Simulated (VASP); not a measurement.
# BC63 (a cell with a defect) in VASP: notebook

The runs below take BC63 (a cell with a defect) through single point, with PBEsol.

Program: VASP 6.6.1. These are calculated values, not measurements. Logs are shortened: lines on timing, memory, paths and dates and some standing lists are left out, and cuts for length are marked.

### Step 1. The cell of the first run

The cell holds a defect, 64 atoms: a = 7.108 Å, b = 7.108 Å, c = 7.108 Å, α = 90.00°, β = 90.00°, γ = 90.00°.

### Step 2. Single point, PBEsol

Contents of INCAR:

```
SYSTEM = BC63
PREC     = Accurate       ! precision mode
ENCUT    = 520            ! plane-wave cutoff, eV
EDIFF    = 1E-6           ! SCF threshold, eV
ISMEAR   = -1             ! smearing method
SIGMA    = 0.05           ! smearing width, eV
LREAL    = Auto         
LASPH    = .True.         ! aspherical terms in the spheres
NELM     = 120            ! most SCF steps
ALGO     = Normal         ! electronic algorithm
ISIF     = 2              ! what is computed and relaxed
LWAVE    = .False.        ! write WAVECAR
LCHARG   = .True.         ! write CHGCAR
GGA      = PS             ! functional
LELF     = .True.         ! ELF
LVHAR    = .True.       
NBANDS   = 166            ! bands
NELECT   = 256.0        
ISYM     = 0            
GGA_COMPAT= .False.
```

Contents of KPOINTS:

```
Automatic mesh
0
Gamma
  1 1 1
  0.25 0.25 0.25
```

Contents of POSCAR:

```
BC63
1.0
    7.1076060000      0.0000000000      0.0000000000
    0.0000000000      7.1076060000      0.0000000000
    0.0000000000      0.0000000000      7.1076060000
C B
63 1
Direct
    0.0000000000      0.0000000000      0.0000000000
    0.0000000000      0.0000000000      0.5000000000
    0.0000000000      0.5000000000      0.0000000000
    0.0000000000      0.5000000000      0.5000000000
    0.5000000000      0.0000000000      0.0000000000
    0.5000000000      0.0000000000      0.5000000000
    0.5000000000      0.5000000000      0.0000000000
    0.1250000000      0.1250000000      0.1250000000
    0.1250000000      0.1250000000      0.6250000000
    0.1250000000      0.6250000000      0.1250000000
    0.1250000000      0.6250000000      0.6250000000
    0.6250000000      0.1250000000      0.1250000000
    0.6250000000      0.1250000000      0.6250000000
    0.6250000000      0.6250000000      0.1250000000
    0.6250000000      0.6250000000      0.6250000000
    0.2500000000      0.2500000000      0.0000000000
    0.2500000000      0.2500000000      0.5000000000
    0.2500000000      0.7500000000      0.0000000000
    0.2500000000      0.7500000000      0.5000000000
    0.7500000000      0.2500000000      0.0000000000
    0.7500000000      0.2500000000      0.5000000000
    0.7500000000      0.7500000000      0.0000000000
    0.7500000000      0.7500000000      0.5000000000
    0.3750000000      0.3750000000      0.1250000000
    0.3750000000      0.3750000000      0.6250000000
    0.3750000000      0.8750000000      0.1250000000
    0.3750000000      0.8750000000      0.6250000000
    0.8750000000      0.3750000000      0.1250000000
    0.8750000000      0.3750000000      0.6250000000
    0.8750000000      0.8750000000      0.1250000000
    0.8750000000      0.8750000000      0.6250000000
    0.2500000000      0.0000000000      0.2500000000
    0.2500000000      0.0000000000      0.7500000000
    0.2500000000      0.5000000000      0.2500000000
    0.2500000000      0.5000000000      0.7500000000
    0.7500000000      0.0000000000      0.2500000000
    0.7500000000      0.0000000000      0.7500000000
    0.7500000000      0.5000000000      0.2500000000
    0.7500000000      0.5000000000      0.7500000000
    0.3750000000      0.1250000000      0.3750000000
    0.3750000000      0.1250000000      0.8750000000
    0.3750000000      0.6250000000      0.3750000000
    0.3750000000      0.6250000000      0.8750000000
    0.8750000000      0.1250000000      0.3750000000
    0.8750000000      0.1250000000      0.8750000000
    0.8750000000      0.6250000000      0.3750000000
    0.8750000000      0.6250000000      0.8750000000
    0.0000000000      0.2500000000      0.2500000000
    0.0000000000      0.2500000000      0.7500000000
    0.0000000000      0.7500000000      0.2500000000
    0.0000000000      0.7500000000      0.7500000000
    0.5000000000      0.2500000000      0.2500000000
    0.5000000000      0.2500000000      0.7500000000
    0.5000000000      0.7500000000      0.2500000000
    0.5000000000      0.7500000000      0.7500000000
    0.1250000000      0.3750000000      0.3750000000
    0.1250000000      0.3750000000      0.8750000000
    0.1250000000      0.8750000000      0.3750000000
    0.1250000000      0.8750000000      0.8750000000
    0.6250000000      0.3750000000      0.3750000000
    0.6250000000      0.3750000000      0.8750000000
    0.6250000000      0.8750000000      0.3750000000
    0.6250000000      0.8750000000      0.8750000000
    0.5000000000      0.5000000000      0.5000000000
```

Potentials or basis: VASP PAW PBE potentials, release 64 (C, B).

Launch:

```sh
$ cat potpaw_PBE.64/C/POTCAR potpaw_PBE.64/B/POTCAR > POTCAR
$ mpirun -np 1 vasp_std > vasp.out
```

OUTCAR:

```text
SYSTEM = BC63
   PREC = Accurate
   ENCUT = 520
   EDIFF = 1E-6
   ISMEAR = -1
   LREAL = Auto
   LASPH = .True.
   NELM = 120
   ISIF = 2
   GGA = PS
   NELECT = 256.0
   ISYM = 0

 ion  position               nearest neighbor table
   1  0.000  0.000  0.000-   8 1.54  30 1.54  45 1.54  59 1.54
   2  0.000  0.000  0.500-   9 1.54  31 1.54  44 1.54  58 1.54
   3  0.000  0.500  0.000-  10 1.54  28 1.54  47 1.54  57 1.54
   4  0.000  0.500  0.500-  11 1.54  29 1.54  46 1.54  56 1.54
   5  0.500  0.000  0.000-  12 1.54  26 1.54  41 1.54  63 1.54
   6  0.500  0.000  0.500-  13 1.54  27 1.54  40 1.54  62 1.54
[... 56 lines left out ...]
  63  0.625  0.875  0.875-   5 1.54  22 1.54  37 1.54  55 1.54
  64  0.500  0.500  0.500-  15 1.54  25 1.54  42 1.54  60 1.54

IMPORTANT INFORMATION: All symmetrisations will be switched off!
NOSYMM: (Re-)initialisation of all symmetry stuff for point group C_1.

----------------------------------------------------------------------------------------

                                     Primitive cell

  volume of cell :     359.0625

  direct lattice vectors                    reciprocal lattice vectors
     7.107606000  0.000000000  0.000000000     0.140694349  0.000000000  0.000000000
     0.000000000  7.107606000  0.000000000     0.000000000  0.140694349  0.000000000
     0.000000000  0.000000000  7.107606000     0.000000000  0.000000000  0.140694349

  length of vectors
     7.107606000  7.107606000  7.107606000     0.140694349  0.140694349  0.140694349

  position of ions in fractional coordinates (direct lattice)
     0.000000000  0.000000000  0.000000000
     0.000000000  0.000000000  0.500000000
     0.000000000  0.500000000  0.000000000
     0.000000000  0.500000000  0.500000000
     0.500000000  0.000000000  0.000000000
     0.500000000  0.000000000  0.500000000
[... 56 lines left out ...]
     0.625000000  0.875000000  0.875000000
     0.500000000  0.500000000  0.500000000

  ion indices of the primitive-cell ions
   primitive index   ion index
                 1           1
                 2           2
                 3           3
                 4           4
                 5           5
                 6           6
[... 56 lines left out ...]
                63          63
                64          64

----------------------------------------------------------------------------------------

 KPOINTS: Automatic mesh

Automatic generation of k-mesh.
 Grid dimensions read from file:
 generate k-points for:    1    1    1

 Generating k-lattice:

  Cartesian coordinates                     Fractional coordinates (reciprocal lattice)
     0.140694349  0.000000000  0.000000000     1.000000000  0.000000000  0.000000000
     0.000000000  0.140694349  0.000000000     0.000000000  1.000000000  0.000000000
     0.000000000  0.000000000  0.140694349     0.000000000  0.000000000  1.000000000

  Length of vectors
     0.140694349  0.140694349  0.140694349

  Shift w.r.t. Gamma in fractional coordinates (k-lattice)
     0.250000000  0.250000000  0.250000000

 Subroutine IBZKPT returns following result:
 ===========================================

 Found      4 irreducible k-points:

 Following reciprocal coordinates:
            Coordinates               Weight
  0.250000  0.250000  0.250000      2.000000
 -0.250000  0.250000  0.250000      2.000000
 -0.250000 -0.250000  0.250000      2.000000
  0.250000 -0.250000  0.250000      2.000000
   k-points           NKPTS =      4   k-points in BZ     NKDIM =      4   number of bands    NBANDS=    166
   number of dos      NEDOS =    301   number of ions     NIONS =     64
   total plane-waves  NPLWV = 157464
   dimension x,y,z NGX =    54 NGY =   54 NGZ =   54
   dimension x,y,z NGXF=   108 NGYF=  108 NGZF=  108
   ions per type =              63   1
   NGX,Y,Z   is equivalent  to a cutoff of  12.63, 12.63, 12.63 a.u.
   NGXF,Y,Z  is equivalent  to a cutoff of  25.26, 25.26, 25.26 a.u.
 SYSTEM =  BC63
   PREC   = accura    normal or accurate (medium, high low for compatibility)
[... 38 lines left out ...]
 non-spin polarized calculation
  energy-cutoff  :      520.00
  volume of cell :      359.06
 maximum number of plane-waves:      9651
 NGX is ok and might be reduce to    54

 number of electron     256.0000010 magnetization

 Free energy of the ion-electron system (eV)
  ---------------------------------------------------
  ext. energy  EPLUGINS =         0.00000000
  ---------------------------------------------------
  free energy    TOTEN  =      -602.34762097 eV

  energy without entropy =     -602.34762097  energy(sigma->0) =     -602.34762097

 E-fermi :  10.6553     XC(G=0): -13.4966

 val. band max:        9.3950908416   @ k =  -0.2500  -0.2500   0.2500
 cond. band min:      14.6509078650   @ k =   0.2500   0.2500   0.2500
 fundamental gap:      5.2558170234
 Fermi energy:        10.6553299882

 k-point     1 :       0.2500    0.2500    0.2500
  band No.  band energies     occupation
      1     -11.4181      2.00000
      2     -10.3012      2.00000
      3     -10.3012      2.00000
      4     -10.1480      2.00000
      5      -9.1612      2.00000
      6      -9.1612      2.00000
[... 132 lines left out ...]
    139      16.3067      0.00000
    140      16.5750      0.00000

 k-point     2 :      -0.2500    0.2500    0.2500
  band No.  band energies     occupation
      1     -11.4181      2.00000
      2     -10.3012      2.00000
      3     -10.3012      2.00000
      4     -10.1480      2.00000
      5      -9.1612      2.00000
      6      -9.1612      2.00000
[... 132 lines left out ...]
    139      16.3067      0.00000
    140      16.5750      0.00000

 k-point     3 :      -0.2500   -0.2500    0.2500
  band No.  band energies     occupation
      1     -11.4181      2.00000
      2     -10.3012      2.00000
      3     -10.3012      2.00000
      4     -10.1480      2.00000
      5      -9.1612      2.00000
      6      -9.1612      2.00000
[... 132 lines left out ...]
    139      16.3067      0.00000
    140      16.5750      0.00000

 k-point     4 :       0.2500   -0.2500    0.2500
  band No.  band energies     occupation
      1     -11.4181      2.00000
      2     -10.3012      2.00000
      3     -10.3012      2.00000
      4     -10.1480      2.00000
      5      -9.1612      2.00000
      6      -9.1612      2.00000
[... 132 lines left out ...]
    139      16.3067      0.00000
    140      16.5750      0.00000
 [bands above 140 left out]

------------------------ aborting loop because EDIFF is reached ----------------------------------------

  FORCE on cell =-STRESS in cart. coord.  units (eV):
  Direction    XX          YY          ZZ          XY          YZ          ZX
  --------------------------------------------------------------------------------------
  -------------------------------------------------------------------------------------
  Total       21.7171791     21.7171730     21.7171834      0.0000023      0.0000022      0.0000036
  in kB       96.9045033     96.9044761     96.9045222      0.0000101      0.0000098      0.0000159
  external PRESSURE =      96.9045005 kB  Pullay stress =       0.0000000 kB

 VOLUME and BASIS-vectors are now :
 -----------------------------------------------------------------------------
  energy-cutoff  :      520.00
  volume of cell :      359.06
      direct lattice vectors                 reciprocal lattice vectors
     7.107606000  0.000000000  0.000000000     0.140694349  0.000000000  0.000000000
     0.000000000  7.107606000  0.000000000     0.000000000  0.140694349  0.000000000
     0.000000000  0.000000000  7.107606000     0.000000000  0.000000000  0.140694349

 POSITION                                       TOTAL-FORCE (eV/Angst)
 -----------------------------------------------------------------------------------
      0.00000      0.00000      0.00000         0.000000      0.000001      0.000000
      0.00000      0.00000      3.55380         0.000000      0.000001     -0.000000
      0.00000      3.55380      0.00000         0.000000     -0.000000      0.000000
      0.00000      3.55380      3.55380         0.000001     -0.000000      0.000000
      3.55380      0.00000      0.00000        -0.000000     -0.000000     -0.000000
      3.55380      0.00000      3.55380        -0.000001      0.000001      0.000000
[... 56 lines left out ...]
      4.44225      6.21916      6.21916        -0.187705      0.070175      0.070175
      3.55380      3.55380      3.55380        -0.000002      0.000000     -0.000001
 -----------------------------------------------------------------------------------
    total drift:                               -0.000003     -0.000003      0.000003

  FREE ENERGIE OF THE ION-ELECTRON SYSTEM (eV)
  ---------------------------------------------------
  free  energy   TOTEN  =      -602.3476209719 eV

  energy  without entropy=     -602.3476209718  energy(sigma->0) =     -602.34762097
```

Run time: 7.7 min. Hardware: 1 thread of Intel Xeon 8481C, shared host; peak memory 0.45 GiB.

What came out:

```yaml
Free_energy: -602.3476 eV
Largest_force: 1.663 eV/Å
```

Forces on the atoms (eV/Å):
```
C    0.000  0.000  0.000
C    0.000  0.000  0.000
C    0.000  0.000  0.000
C    0.000  0.000  0.000
C    0.000  0.000  0.000
C    0.000  0.000  0.000
C    0.000  0.000  0.000
C    0.025  0.025  0.025
C   -0.070 -0.070 -0.188
C   -0.070 -0.188 -0.070
C    0.069  0.039  0.039
C   -0.188 -0.070 -0.070
C    0.039  0.069  0.039
C    0.039  0.039  0.069
C    0.960  0.960  0.960
C    0.033  0.033 -0.061
C   -0.005 -0.005  0.360
C    0.033 -0.033  0.061
C   -0.005  0.005 -0.360
C   -0.033  0.033  0.061
C    0.005 -0.005 -0.360
C   -0.033 -0.033 -0.061
C    0.005  0.005  0.360
C   -0.039 -0.039  0.069
C   -0.960 -0.960  0.960
C    0.188  0.070 -0.070
C   -0.039 -0.069  0.039
C    0.070  0.188 -0.070
C   -0.069 -0.039  0.039
C   -0.025 -0.025  0.025
C    0.070  0.070 -0.188
C    0.033 -0.061  0.033
C    0.033  0.061 -0.033
C   -0.005  0.360 -0.005
C   -0.005 -0.360  0.005
C   -0.033  0.061  0.033
C   -0.033 -0.061 -0.033
C    0.005 -0.360 -0.005
C    0.005  0.360  0.005
C   -0.039  0.069 -0.039
C    0.188 -0.070  0.070
C   -0.960  0.960 -0.960
C   -0.039  0.039 -0.069
C    0.070 -0.070  0.188
C   -0.025  0.025 -0.025
C   -0.069  0.039 -0.039
C    0.070 -0.188  0.070
C   -0.061  0.033  0.033
C    0.061  0.033 -0.033
C    0.061 -0.033  0.033
C   -0.061 -0.033 -0.033
C    0.360 -0.005 -0.005
C   -0.360 -0.005  0.005
C   -0.360  0.005 -0.005
C    0.360  0.005  0.005
C    0.069 -0.039 -0.039
C   -0.070  0.188  0.070
C   -0.070  0.070  0.188
C    0.025 -0.025 -0.025
C    0.960 -0.960 -0.960
C    0.039 -0.039 -0.069
C    0.039 -0.069 -0.039
C   -0.188  0.070  0.070
B    0.000  0.000  0.000
```

Levels at points of the mesh, in eV from the Fermi level:
| k point | band 125 | band 126 | band 127 | band 128 | band 129 | band 130 | band 131 | band 132 |
| --- | --- | --- | --- | --- | --- | --- | --- | --- |
| (0.25, 0.25, 0.25) | -2.34 | -2.24 | -1.26 | -1.26 | 4.00 | 4.00 | 4.05 | 4.29 |

Caveat: the cell carries a net charge on a neutralising background, which shifts energy and pressure; the cell is charged against a uniform background, so pressure and absolute levels hang on convention; the PAW data sets were made with another functional, which shifts forces and pressure a little.

[end of part 1 of 2]
